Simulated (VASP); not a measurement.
# WS2 (C2/m) in VASP: single point with PBEsol+D3(BJ)

Aim: the single point of WS2 with PBEsol+D3(BJ).

Program: VASP 6.6.1. These are calculated values, not measurements. Logs are shortened: lines on timing, memory, paths and dates and some standing lists are left out, and cuts for length are marked.

## Step 1: The cell of the first run

The structure is monoclinic, space group C2/m (No. 12). The conventional cell has a = 5.395 Å, b = 3.115 Å, c = 11.773 Å, α = 90.00°, β = 91.29°, γ = 90.00°. W (site symmetry m) has 6 S at 2.36 to 2.42 Å and 6 W at 3.11 Å within 3.2 Å. S (site symmetry m) has 3 W at 2.38 to 2.42 Å and 10 S at 3.11 to 3.30 Å within 3.3 Å. S (site symmetry m) has 3 W at 2.36 to 2.40 Å and 10 S at 3.11 to 3.31 Å within 3.4 Å.

## Step 2: Single point, PBEsol+D3(BJ) (strain +0.0225 x Voigt [0, 0, 0, 1, 0, 0])

INCAR reads:

```
PREC     = Accurate       # precision mode
ENCUT    = 520            # plane-wave cutoff, eV
EDIFF    = 1E-7           # SCF threshold, eV
ISMEAR   = 0              # smearing method
SIGMA    = 0.05           # smearing width, eV
LREAL    = False          # projectors in reciprocal space
LASPH    = True           # aspherical terms in the spheres
NELM     = 60             # most SCF steps
ALGO     = Normal         # electronic algorithm
ISIF     = 2              # what is computed and relaxed
LWAVE    = False          # write WAVECAR
LCHARG   = False          # write CHGCAR
GGA      = PS             # functional
IVDW     = 12             # dispersion correction
NBANDS   = 35             # bands
```

KPOINTS reads:

```
regular mesh
0
Gamma
  12 12 4
```

POSCAR reads:

```
WS2
1.0
    3.1147273971      0.0000000000      0.0000000000
   -1.5573636985      2.6974330517      0.0303461218
    0.0000000000      0.1324377750     11.7722466704
W S
2 4
Direct
    0.3333333333      0.6666666667      0.2500000000
    0.6666666667      0.3333333333      0.7500000000
    0.3333333333      0.6666666667      0.6164531912
    0.6666666667      0.3333333333      0.1164531912
    0.3333333333      0.6666666667      0.8835468088
    0.6666666667      0.3333333333      0.3835468088
```

Potentials or basis: VASP PAW PBE potentials, release 64 (W_sv, S).

The run is started by

```sh
$ cat potpaw_PBE.64/W_sv/POTCAR potpaw_PBE.64/S/POTCAR > POTCAR
$ mpirun -np 1 vasp_std > vasp.out
```

OUTCAR:

```text
PREC = Accurate
   ENCUT = 520
   EDIFF = 1E-7
   ISMEAR = 0
   LREAL = False
   LASPH = True
   NELM = 60
   ISIF = 2
   GGA = PS
   IVDW = 12
 IVDW          = 12

 ion  position               nearest neighbor table
   1  0.333  0.667  0.250-   4 2.36   6 2.38   6 2.38   4 2.40   4 2.40   6 2.42
   2  0.667  0.333  0.750-   5 2.36   3 2.38   3 2.38   5 2.40   5 2.40   3 2.42
   3  0.333  0.667  0.616-   2 2.38   2 2.38   2 2.42
   4  0.667  0.333  0.116-   1 2.36   1 2.40   1 2.40
   5  0.333  0.667  0.884-   2 2.36   2 2.40   2 2.40
   6  0.667  0.333  0.384-   1 2.38   1 2.38   1 2.42

  LATTYP: Found a base centered monoclinic cell.
 ALAT       =     5.3952074865
 B/A-ratio  =     0.5773137372
 C/A-ratio  =     2.1821202686
 COS(beta)  =    -0.0224971527

  Lattice vectors:

 A1 = (  -1.5573636986,  -2.6974330517,  -0.0303461218)
 A2 = (   1.5573636985,  -2.6974330517,  -0.0303461218)
 A3 = (   0.0000000000,   0.1324377750,  11.7722466704)

Analysis of symmetry for initial positions (statically):
=====================================================================
 Subroutine PRICEL returns:
 Original cell was already a primitive cell.

 Routine SETGRP: Setting up the symmetry group for a
 base centered monoclinic supercell.

 Subroutine GETGRP returns: Found  4 space group operations
 (whereof  4 operations were pure point group operations)
 out of a pool of  4 trial point group operations.

The static configuration has the point symmetry C_2h.

Analysis of symmetry for dynamics (positions and initial velocities):
=====================================================================
 Subroutine PRICEL returns:
 Original cell was already a primitive cell.

 Routine SETGRP: Setting up the symmetry group for a
 base centered monoclinic supercell.

 Subroutine GETGRP returns: Found  4 space group operations
 (whereof  4 operations were pure point group operations)
 out of a pool of  4 trial point group operations.

The dynamic configuration has the point symmetry C_2h.

 Subroutine INISYM returns: Found  4 space group operations
 (whereof  4 operations are pure point group operations),
 and found     1 'primitive' translations

----------------------------------------------------------------------------------------

                                     Primitive cell

  volume of cell :      98.8952

[... 96 lines left out ...]
   EDIFF  = 0.1E-06   stopping-criterion for ELM
   LREAL  =      F    real-space projection
   EDIFFG = 0.1E-05   stopping-criterion for IOM
   NSW    =      0    number of steps for IOM
   IBRION =     -1    ionic relax: 0-MD 1-quasi-New 2-CG
   NFREE  =      0    steps in history (QN), initial steepest desc. (CG)
   ISIF   =      2    stress and relaxation
   ISYM   =      2    0-nonsym 1-usesym 2-fastsym
   POTIM  = 0.5000    time-step for ionic-motion
   TEBEG  =    0.0;   TEEND  =   0.0 temperature during run
   PSTRESS=    0.0 pullay stress
   NELECT =      52.0000    total number of electrons
   NUPDOWN=      -1.0000    fix difference up-down
   EMIN   =  10.00;   EMAX   =-10.00  energy-range for DOS
   EFERMI =   0.00;   METHOD = LEGACY
   ISMEAR =     0;   SIGMA  =   0.05  broadening in eV -4-tet -1-fermi 0-gaus
   EFERMI_NEDOS =   21; number of points for ismear=-14 and -15
   IALGO  =     38    algorithm
   IMIX   =      4    mixing-type and parameters
     AMIX     =   0.40;   BMIX     =  1.00
     AMIX_MAG =   1.60;   BMIX_MAG =  1.00
  volume/ion in A,a.u.               =      16.48       111.23
  Fermi-wavevector in a.u.,A,eV,Ry     =   1.321349  2.496988 23.755275  1.745963
  Thomas-Fermi vector in A             =   2.451109
   LORBIT       =      0    0 simple, 1 ext, 2 COOP (PROOUT), +10 PAW based schemes
   GGA     = PS    functional components
   LHFCALC =     F    Hartree Fock is set to
   AEXX    =    0.0000 exact exchange contribution
   IVDW    =    12    specifies the selected vdW correction
   LEPSILON=     F    determine dielectric tensor
   LRPA    =     F    only Hartree local field effects (RPA)
 non-spin polarized calculation
 Gauss-broadening in eV      SIGMA  =   0.05
  energy-cutoff  :      520.00
  volume of cell :       98.90
 maximum number of plane-waves:      2688
   NGX = 11   NGY = 11   NGZ = 43

 number of electron      52.0000002 magnetization

 Free energy of the ion-electron system (eV)
  ---------------------------------------------------
  ext. energy  EPLUGINS =         0.00000000
  ---------------------------------------------------
  free energy    TOTEN  =       -50.41901813 eV

  energy without entropy =      -50.41901813  energy(sigma->0) =      -50.41901813

 E-fermi :   8.9040     XC(G=0): -11.5850

 val. band max:        8.4710536648   @ k =   0.0000   0.0000   0.0000
 cond. band min:       9.1468220026   @ k =   0.1667   0.1667   0.0000
 fundamental gap:      0.6757683378
 Fermi energy:         8.9039825418

 k-point     1 :       0.0000    0.0000    0.0000
  band No.  band energies     occupation
      1     -66.1744      2.00000
      2     -66.1744      2.00000
      3     -30.4822      2.00000
      4     -30.4821      2.00000
      5     -30.2537      2.00000
      6     -30.2537      2.00000
[... 901 lines left out ...]
     34      13.3552      0.00000
     35      13.5649      0.00000

 [... further k-points ...]

------------------------ aborting loop because EDIFF is reached ----------------------------------------

 Edisp (eV)   -2.49783

 E8    (eV) :    -1.6209

  FORCE on cell =-STRESS in cart. coord.  units (eV):
  Direction    XX          YY          ZZ          XY          YZ          ZX
  --------------------------------------------------------------------------------------
  -------------------------------------------------------------------------------------
  Total       0.13173     0.17975     0.22821     0.00000    -2.52701    -0.00000
  in kB       2.13416     2.91207     3.69714     0.00000   -40.93952    -0.00000
  external pressure =        2.91 kB  Pullay stress =        0.00 kB

 VOLUME and BASIS-vectors are now :
 -----------------------------------------------------------------------------
  energy-cutoff  :      520.00
  volume of cell :       98.90
      direct lattice vectors                 reciprocal lattice vectors
     3.114727397  0.000000000  0.000000000     0.321055384  0.185384875 -0.002085580
    -1.557363698  2.697433052  0.030346122     0.000000000  0.370769750 -0.004171160
     0.000000000  0.132437775 11.772246670     0.000000000 -0.000955758  0.084956305

 POSITION                                       TOTAL-FORCE (eV/Angst)
 -----------------------------------------------------------------------------------
     -0.00000      1.83140      2.96329        -0.000000     -0.021166      0.000530
      1.55736      0.99847      8.83930         0.000000      0.021166     -0.000530
     -0.00000      1.87993      7.27727         0.000000      0.341254     -0.035159
      1.55736      0.91457      1.38103         0.000000      0.365589     -0.035834
     -0.00000      1.91530     10.42156        -0.000000     -0.365589      0.035834
      1.55736      0.94994      4.52532        -0.000000     -0.341254      0.035159
 -----------------------------------------------------------------------------------
    total drift:                                0.000000      0.000000     -0.000000

  FREE ENERGIE OF THE ION-ELECTRON SYSTEM (eV)
  ---------------------------------------------------
  free  energy   TOTEN  =       -52.9168507937 eV

  energy  without entropy=      -52.9168507937  energy(sigma->0) =      -52.91685079
```

stdout:

```text
POSCAR found type information on POSCAR W S
 POSCAR found :  2 types and       6 ions
 scaLAPACK will be used
 -----------------------------------------------------------------------------
|                                                                             |
|                                                                             |
|     You enforced a specific xc type in the INCAR file but a different       |
|     I HOPE YOU KNOW WHAT YOU ARE DOING!                                     |
|                                                                             |
 -----------------------------------------------------------------------------

 LDA part: xc-table for (Slater+PW92), standard interpolation
 POSCAR, INCAR and KPOINTS ok, starting setup
 FFT: planning ... GRIDC
 FFT: planning ... GRID_SOFT
 FFT: planning ... GRID
 WAVECAR not read
 entering main loop
```

Wall time 13 min (1 thread of Intel Xeon 8481C, shared host); peak memory 0.55 GiB.

Results:

* Free energy: -52.9169 eV
* Pressure: 0.3 GPa
* Largest force: 0.367 eV/Å
* Band gap on the k mesh: 0.68 eV (least direct gap 1.92 eV)
* Dispersion energy per atom: -0.416 eV

Forces in eV/Å, atoms in the order of the input:
```
W    0.000 -0.021  0.001
W    0.000  0.021 -0.001
S    0.000  0.341 -0.035
S    0.000  0.366 -0.036
S    0.000 -0.366  0.036
S    0.000 -0.341  0.035
```

Levels at points of the mesh, in eV from the valence-band top:
```
           k point  band 23  band 24  band 25  band 26  band 27  band 28  band 29  band 30
(0.00, 0.00, 0.00)    -2.27    -1.57    -1.26     0.00     2.13     2.13     2.23     2.24
(0.50, 0.00, 0.00)    -2.14    -2.01    -1.77    -1.70     2.32     2.39     2.43     2.93
(0.00, 0.50, 0.00)    -2.15    -2.01    -1.77    -1.69     2.32     2.39     2.43     2.91
(0.00, 0.00, 0.50)    -2.32    -2.32    -0.31    -0.31     2.12     2.13     2.24     2.25
(0.50, 0.00, 0.50)    -1.96    -1.95    -1.86    -1.78     2.34     2.34     2.73     2.75
(0.00, 0.50, 0.50)    -1.97    -1.95    -1.90    -1.74     2.34     2.35     2.72     2.76
```

Caveat: the cell differs from its parent crystal (strain +0.0225 x Voigt [0, 0, 0, 1, 0, 0]); the PAW data sets were made with another functional, which shifts forces and pressure a little; spin-orbit coupling is left out, which moves the levels of the heavy elements.
